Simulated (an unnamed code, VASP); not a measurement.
## Ta: VASP beside the unnamed code

INCAR

```
SYSTEM = Ta
  PREC = Accurate
  ENCUT = 600
  EDIFF = 1E-6
  ISMEAR = -1
  SIGMA = 0.05
  LREAL = .False.
  LASPH = .True.
  NELM = 100
  ALGO = Normal
  ISIF = 3
  LWAVE = .False.
  LCHARG = .False.
  GGA = RP
  IVDW = 12
  IBRION = 2
  NSW = 60
  EDIFFG = -0.01
```

File KPOINTS:

```
Automatic mesh
0
Gamma
  11 11 5
  0 0 0
```

POSCAR

```
Ta
1.0
    2.9003720726      0.0000000000      0.0000000000
   -1.4501860363      2.5117958953      0.0000000000
    0.0000000000      0.0000000000      5.1662740000
Ta
2
Direct
    0.3333333333      0.6666666667      0.2500000000
    0.6666666667      0.3333333333      0.7500000000
```

Contents of input.yaml:

```yaml
crystal:
  lattice:
    - [2.9003720726, 0.0, 0.0]
    - [-1.4501860363, 2.5117958953, 0.0]
    - [0.0, 0.0, 5.166274]
  atoms:
    - { symbol: Ta, position: [0.3333333333, 0.6666666667, 0.25] }
    - { symbol: Ta, position: [0.6666666667, 0.3333333333, 0.75] }
hamiltonian:
  xc: rpbe
  pseudopotentials: { kind: paw }
  dispersion: d3bj
kpoints:
  mp_grid: { grid: [11, 11, 5] }
scf:
  occupations: { method: fermi_dirac, width: 0.05 }
output:
  forces: true
  stress: true
  eigenvalues: true
relax:
  f_tol: 0.01
  max_steps: 40
  cell: { stress_tol: 0.05 }
```

Alike in both runs: task relaxation of cell and atoms; functional RPBE; dispersion D3(BJ); k mesh 11 × 11 × 5; occupations fermi-dirac, width 0.05 eV; no spin polarisation.

|  | VASP | unnamed code |
| --- | --- | --- |
| version | VASP 6.6.1 | unnamed code |
| potentials or method | VASP PAW PBE potentials, release 64 (Ta_pv) | unnamed-code PAW |
| plane-wave cutoff (eV) | 600 | 420 |
| valence electrons in the cell | 22 | 26 |

```tsv
	VASP	unnamed code	unnamed code less VASP
gap on the k mesh at the Fermi level, each at its own relaxed structure (eV)	none	none	-
relaxed volume (Å³/atom)	15.54	15.51	-0.030
relaxed cell length with the largest relative difference (Å)	2.742	2.740	-0.0019
```

VASP's potentials were made for PBE, not for RPBE. A gap of «none» marks a metal or a gap that the smearing closes. VASP's potentials hold 22 valence electrons a cell and the unnamed code's 26, so a difference there can come from the potentials and not from the codes.

Neither program's run includes spin-orbit coupling. Noted on VASP's run: the volume moved by over 15 %. Noted on the unnamed code's run: the volume moved by over 15 %; the plane-wave basis is chosen anew once the cell has moved, so the energies of steps on either side of that aren't comparable.

Time and hardware:

|  | VASP | unnamed code |
| --- | --- | --- |
| wall time | not given | 17 s |
| run on | 1 core | 2 threads |
| processor | Intel Xeon 6975P-C (Granite Rapids) | Intel Xeon at 2.5 GHz (Skylake/Cascade Lake) |
| launch command | `mpirun -np 1 vasp_std > vasp.out` | `dft run input.yaml --threads 2 --pin off --max-ram 5632MiB --backend cpu --events-out ev --progress --plain --runs-dir out` |

Each time is that of a single run on a shared host, so it is rough. The unnamed code's time covers its whole relaxation, of 8 steps. The unnamed code was a development build.
